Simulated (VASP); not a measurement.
# SiC (F-43m) in VASP: single point with PBE

Aim: the single point of SiC with PBE.

All numbers are computed with VASP 6.6.1; they aren't measurements. Logs are shortened: lines on timing, memory, paths and dates and some standing lists are left out, and cuts for length are marked.

## 1. The cell of the first run

Symmetry: F-43m, No. 216, cubic system. The conventional cell has a = 4.380 Å, b = 4.380 Å, c = 4.380 Å, α = 90.00°, β = 90.00°, γ = 90.00°. Si (site symmetry -43m) has 4 C at 1.90 Å within 2.5 Å. C (site symmetry -43m) has 4 Si at 1.90 Å within 2.5 Å.

## 2. Single point, PBE

The input, INCAR:

```
SYSTEM = SiC
PREC     = Accurate       ! precision mode
ENCUT    = 600            ! plane-wave cutoff, eV
EDIFF    = 1E-6           ! SCF threshold, eV
ISMEAR   = 0              ! smearing method
SIGMA    = 0.02           ! smearing width, eV
LREAL    = .FALSE.        ! projectors in reciprocal space
LASPH    = .TRUE.         ! aspherical terms in the spheres
NELM     = 120            ! most SCF steps
ALGO     = Normal         ! electronic algorithm
ISIF     = 2              ! what is computed and relaxed
LWAVE    = .FALSE.        ! write WAVECAR
LCHARG   = .TRUE.         ! write CHGCAR
GGA      = PE             ! functional
LELF     = .TRUE.         ! ELF
LVHAR    = .TRUE.       
NBANDS   = 11             ! bands
GGA_COMPAT= .FALSE.
```

The input, KPOINTS:

```
Automatic mesh
0
G
  10 10 10
  0 0 0
```

The input, POSCAR:

```
SiC
1.0
    0.0000000000      2.1898586801      2.1898586801
    2.1898586801      0.0000000000      2.1898586801
    2.1898586801      2.1898586801      0.0000000000
Si C
1 1
Direct
    0.0000000000      0.0000000000      0.0000000000
    0.2500000000      0.2500000000      0.2500000000
```

Potentials or basis: VASP PAW PBE potentials, release 64 (Si, C).

Command:

```bash
$ cat potpaw_PBE.64/Si/POTCAR potpaw_PBE.64/C/POTCAR > POTCAR
$ mpirun -np 1 vasp_std > vasp.out
```

OUTCAR:

```text
SYSTEM = SiC
   PREC = Accurate
   ENCUT = 600
   EDIFF = 1E-6
   ISMEAR = 0
   LREAL = .FALSE.
   LASPH = .TRUE.
   NELM = 120
   ISIF = 2
   GGA = PE

 ion  position               nearest neighbor table
   1  0.000  0.000  0.000-   2 1.90   2 1.90   2 1.90   2 1.90
   2  0.250  0.250  0.250-   1 1.90   1 1.90   1 1.90   1 1.90

  LATTYP: Found a face centered cubic cell.
 ALAT       =     4.3797173602

  Lattice vectors:

 A1 = (   0.0000000000,   2.1898586801,   2.1898586801)
 A2 = (   2.1898586801,   0.0000000000,   2.1898586801)
 A3 = (   2.1898586801,   2.1898586801,   0.0000000000)

Analysis of symmetry for initial positions (statically):
=====================================================================
 Subroutine PRICEL returns:
 Original cell was already a primitive cell.

 Routine SETGRP: Setting up the symmetry group for a
 face centered cubic supercell.

 Subroutine GETGRP returns: Found 24 space group operations
 (whereof 24 operations were pure point group operations)
 out of a pool of 48 trial point group operations.

The static configuration has the point symmetry T_d .

Analysis of symmetry for dynamics (positions and initial velocities):
=====================================================================
 Subroutine PRICEL returns:
 Original cell was already a primitive cell.

 Routine SETGRP: Setting up the symmetry group for a
 face centered cubic supercell.

 Subroutine GETGRP returns: Found 24 space group operations
 (whereof 24 operations were pure point group operations)
 out of a pool of 48 trial point group operations.

The dynamic configuration has the point symmetry T_d .

 Subroutine INISYM returns: Found 24 space group operations
 (whereof 24 operations are pure point group operations),
 and found     1 'primitive' translations

----------------------------------------------------------------------------------------

                                     Primitive cell

  volume of cell :      21.0029

  direct lattice vectors                    reciprocal lattice vectors
     0.000000000  2.189858680  2.189858680    -0.228325236  0.228325236  0.228325236
     2.189858680  0.000000000  2.189858680     0.228325236 -0.228325236  0.228325236
     2.189858680  2.189858680  0.000000000     0.228325236  0.228325236 -0.228325236

  length of vectors
     3.096927845  3.096927845  3.096927845     0.395470909  0.395470909  0.395470909

  position of ions in fractional coordinates (direct lattice)
     0.000000000  0.000000000  0.000000000
     0.250000000  0.250000000  0.250000000

  ion indices of the primitive-cell ions
   primitive index   ion index
                 1           1
                 2           2

----------------------------------------------------------------------------------------

 KPOINTS: Automatic mesh

Automatic generation of k-mesh.
 Grid dimensions read from file:
 generate k-points for:   10   10   10

 Generating k-lattice:

  Cartesian coordinates                     Fractional coordinates (reciprocal lattice)
    -0.022832524  0.022832524  0.022832524     0.100000000  0.000000000  0.000000000
     0.022832524 -0.022832524  0.022832524     0.000000000  0.100000000  0.000000000
     0.022832524  0.022832524 -0.022832524     0.000000000  0.000000000  0.100000000

  Length of vectors
     0.039547091  0.039547091  0.039547091

  Shift w.r.t. Gamma in fractional coordinates (k-lattice)
     0.000000000  0.000000000  0.000000000

 Subroutine IBZKPT returns following result:
 ===========================================

 Found     47 irreducible k-points:

 Following reciprocal coordinates:
            Coordinates               Weight
  0.000000  0.000000  0.000000      1.000000
  0.100000  0.000000  0.000000      8.000000
  0.200000  0.000000  0.000000      8.000000
  0.300000  0.000000  0.000000      8.000000
  0.400000  0.000000  0.000000      8.000000
  0.500000  0.000000  0.000000      4.000000
[... 16 lines left out ...]
  0.300000  0.300000  0.000000      6.000000
  0.400000  0.300000  0.000000     24.000000
 [... further k-points ...]
   k-points           NKPTS =     47   k-points in BZ     NKDIM =     47   number of bands    NBANDS=     11
   number of dos      NEDOS =    301   number of ions     NIONS =      2
   total plane-waves  NPLWV =  21952
   dimension x,y,z NGX =    28 NGY =   28 NGZ =   28
   dimension x,y,z NGXF=    56 NGYF=   56 NGZF=   56
   ions per type =               1   1
   NGX,Y,Z   is equivalent  to a cutoff of  15.03, 15.03, 15.03 a.u.
   NGXF,Y,Z  is equivalent  to a cutoff of  30.06, 30.06, 30.06 a.u.
 SYSTEM =  SiC
   PREC   = accura    normal or accurate (medium, high low for compatibility)
   ISTART =      0    job   : 0-new  1-cont  2-samecut
   ICHARG =      2    charge: 1-file 2-atom 10-const
   ISPIN  =      1    spin polarized calculation?
   LNONCOLLINEAR =      F non collinear calculations
   LSORBIT =      F    spin-orbit coupling
   LASPH  =      T    aspherical Exc in radial PAW
   ENCUT  =  600.0 eV  44.10 Ry    6.64 a.u.   6.19  6.19  6.19*2*pi/ulx,y,z
   NELM   =    120;   NELMIN=  2; NELMDL= -5     # of ELM steps
   EDIFF  = 0.1E-05   stopping-criterion for ELM
   LREAL  =      F    real-space projection
   EDIFFG = 0.1E-04   stopping-criterion for IOM
   NSW    =      0    number of steps for IOM
   IBRION =     -1    ionic relax: 0-MD 1-quasi-New 2-CG
   NFREE  =      0    steps in history (QN), initial steepest desc. (CG)
   ISIF   =      2    stress and relaxation
   ISYM   =      2    0-nonsym 1-usesym 2-fastsym
   POTIM  = 0.5000    time-step for ionic-motion
   TEBEG  =    0.0;   TEEND  =   0.0 temperature during run
   PSTRESS=    0.0 pullay stress
   NELECT =       8.0000    total number of electrons
   NUPDOWN=      -1.0000    fix difference up-down
   EMIN   =  10.00;   EMAX   =-10.00  energy-range for DOS
   EFERMI =   0.00;   METHOD = LEGACY
   ISMEAR =     0;   SIGMA  =   0.02  broadening in eV -4-tet -1-fermi 0-gaus
   EFERMI_NEDOS =   21; number of points for ismear=-14 and -15
   IALGO  =     38    algorithm
   IMIX   =      4    mixing-type and parameters
     AMIX     =   0.40;   BMIX     =  1.00
     AMIX_MAG =   1.60;   BMIX_MAG =  1.00
  volume/ion in A,a.u.               =      10.50        70.87
  Fermi-wavevector in a.u.,A,eV,Ry     =   1.186712  2.242561 19.160892  1.408286
  Thomas-Fermi vector in A             =   2.322879
   LORBIT       =      0    0 simple, 1 ext, 2 COOP (PROOUT), +10 PAW based schemes
   GGA     = PE    functional components
   LHFCALC =     F    Hartree Fock is set to
   AEXX    =    0.0000 exact exchange contribution
   IVDW    =     0    specifies the selected vdW correction
   LEPSILON=     F    determine dielectric tensor
   LRPA    =     F    only Hartree local field effects (RPA)
 non-spin polarized calculation
 Gauss-broadening in eV      SIGMA  =   0.02
  energy-cutoff  :      600.00
  volume of cell :       21.00
 maximum number of plane-waves:       725
 NGX is ok and might be reduce to    28

 number of electron       8.0000000 magnetization

 Free energy of the ion-electron system (eV)
  ---------------------------------------------------
  ext. energy  EPLUGINS =         0.00000000
  ---------------------------------------------------
  free energy    TOTEN  =       -15.06218825 eV

  energy without entropy =      -15.06218825  energy(sigma->0) =      -15.06218825

 E-fermi :   8.0346     XC(G=0): -11.2912

 val. band max:        7.9397602596   @ k =   0.0000   0.0000   0.0000
 cond. band min:       9.3107926906   @ k =   0.5000   0.5000   0.0000
 fundamental gap:      1.3710324310
 Fermi energy:         8.0346103806

 k-point     1 :       0.0000    0.0000    0.0000
  band No.  band energies     occupation
      1      -7.3468      2.00000
      2       7.9398      2.00000
      3       7.9398      2.00000
      4       7.9398      2.00000
      5      13.9986      0.00000
      6      15.1449      0.00000
      7      15.1449      0.00000
      8      15.1449      0.00000
      9      22.3603      0.00000
     10      22.3603      0.00000
     11      24.1904      0.00000

 k-point     2 :       0.1000    0.0000    0.0000
  band No.  band energies     occupation
      1      -7.1537      2.00000
      2       6.9332      2.00000
      3       7.8065      2.00000
      4       7.8065      2.00000
      5      14.2816      0.00000
      6      15.3860      0.00000
      7      15.3860      0.00000
      8      15.3998      0.00000
      9      21.4264      0.00000
     10      21.4264      0.00000
     11      24.0911      0.00000

 k-point     3 :       0.2000    0.0000    0.0000
  band No.  band energies     occupation
      1      -6.5833      2.00000
      2       4.8280      2.00000
      3       7.5008      2.00000
      4       7.5008      2.00000
      5      14.0118      0.00000
      6      15.7485      0.00000
      7      15.7485      0.00000
      8      16.5845      0.00000
      9      20.7663      0.00000
     10      20.7663      0.00000
     11      23.2149      0.00000

 k-point     4 :       0.3000    0.0000    0.0000
  band No.  band energies     occupation
      1      -5.6715      2.00000
      2       2.5379      2.00000
      3       7.1859      2.00000
      4       7.1859      2.00000
      5      13.6035      0.00000
      6      15.6305      0.00000
      7      15.6305      0.00000
      8      17.5762      0.00000
      9      21.5625      0.00000
     10      21.5625      0.00000
     11      22.9278      0.00000
[... 239 lines left out ...]
 k-point    22 :      -0.2000    0.2000    0.0000
  band No.  band energies     occupation
      1      -5.3654      2.00000
      2       3.1626      2.00000
      3       4.7520      2.00000
      4       7.2927      2.00000
      5      14.4258      0.00000
      6      15.8201      0.00000
      7      16.2214      0.00000
      8      16.9763      0.00000
      9      19.4076      0.00000
     10      23.2144      0.00000
     11      26.9255      0.00000

 k-point    23 :       0.3000    0.3000    0.0000
  band No.  band energies     occupation
      1      -5.1021      2.00000
      2       3.5859      2.00000
      3       5.5989      2.00000
      4       5.5989      2.00000
      5      11.0843      0.00000
      6      13.4960      0.00000
      7      19.3283      0.00000
      8      19.3283      0.00000
      9      20.1792      0.00000
     10      24.9168      0.00000
     11      29.4719      0.00000

 k-point    24 :       0.4000    0.3000    0.0000
  band No.  band energies     occupation
      1      -4.2452      2.00000
      2       2.3764      2.00000
      3       4.8186      2.00000
      4       5.3388      2.00000
      5      10.7986      0.00000
      6      13.5029      0.00000
      7      19.4023      0.00000
      8      19.7310      0.00000
      9      21.5332      0.00000
     10      25.8803      0.00000
     11      28.9673      0.00000

 [... further k-points ...]

------------------------ aborting loop because EDIFF is reached ----------------------------------------

  FORCE on cell =-STRESS in cart. coord.  units (eV):
  Direction    XX          YY          ZZ          XY          YZ          ZX
  --------------------------------------------------------------------------------------
  -------------------------------------------------------------------------------------
  Total       -0.0237598     -0.0237598     -0.0237598      0.0000000      0.0000000     -0.0000000
  in kB       -1.8124873     -1.8124873     -1.8124873      0.0000000      0.0000000     -0.0000000
  external PRESSURE =      -1.8124873 kB  Pullay stress =       0.0000000 kB

 VOLUME and BASIS-vectors are now :
 -----------------------------------------------------------------------------
  energy-cutoff  :      600.00
  volume of cell :       21.00
      direct lattice vectors                 reciprocal lattice vectors
     0.000000000  2.189858680  2.189858680    -0.228325236  0.228325236  0.228325236
     2.189858680  0.000000000  2.189858680     0.228325236 -0.228325236  0.228325236
     2.189858680  2.189858680  0.000000000     0.228325236  0.228325236 -0.228325236

 POSITION                                       TOTAL-FORCE (eV/Angst)
 -----------------------------------------------------------------------------------
      0.00000      0.00000      0.00000         0.000000      0.000000      0.000000
      1.09493      1.09493      1.09493        -0.000000     -0.000000     -0.000000
 -----------------------------------------------------------------------------------
    total drift:                               -0.000000     -0.000000     -0.000000

  FREE ENERGIE OF THE ION-ELECTRON SYSTEM (eV)
  ---------------------------------------------------
  free  energy   TOTEN  =       -15.0621882538 eV

  energy  without entropy=      -15.0621882538  energy(sigma->0) =      -15.06218825
```

Wall time 12 s (1 thread of Intel Xeon 8481C, shared host); peak memory 0.15 GiB.

Results:

| Property | Result |
| --- | --- |
| Free energy | -15.0622 eV |
| Pressure | -0.2 GPa |
| Band gap on the k mesh | 1.37 eV (least direct gap 4.53 eV) |

Levels at points of the mesh, in eV from the valence-band top:
| k point | band 2 | band 3 | band 4 | band 5 | band 6 | band 7 |
| --- | --- | --- | --- | --- | --- | --- |
| (0.00, 0.00, 0.00) | 0.00 | 0.00 | 0.00 | 6.06 | 7.21 | 7.21 |
| (0.50, 0.00, 0.00) | -8.45 | -1.05 | -1.05 | 5.30 | 7.17 | 7.17 |
| (0.50, 0.50, 0.00) | -7.75 | -3.16 | -3.16 | 1.37 | 4.27 | 13.86 |
